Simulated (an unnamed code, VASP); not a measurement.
One calculation of Mo, two programs

```
CELL_PARAMETERS angstrom
-1.56944 1.56944 1.56944
1.56944 -1.56944 1.56944
1.56944 1.56944 -1.56944
ATOMIC_POSITIONS crystal
Mo 0.00000 0.00000 0.00000
```

Alike in both runs: functional PBE; dispersion D4; k mesh 15 × 15 × 15; no spin polarisation.

The unnamed code relaxed the structure, and its values are those at the end. VASP's run is a single point on that final structure, the one shown.

|  | VASP | unnamed code |
| --- | --- | --- |
| version | VASP 6.6.1 | unnamed code |
| potentials or method | VASP PAW PBE potentials, release 64 (Mo_sv), cutoff 500 eV | plane waves, PAW |
| occupations | methfessel-paxton of order 1, width 0.1 eV | methfessel-paxton of order 1 |
| valence electrons in the cell | 14 | 14 |

The unnamed code gave:

| Property | Result |
| --- | --- |
| pressure (GPa) | 0.0 |

Q: Which values does VASP return?

A: Pressure (GPa): 0.5.
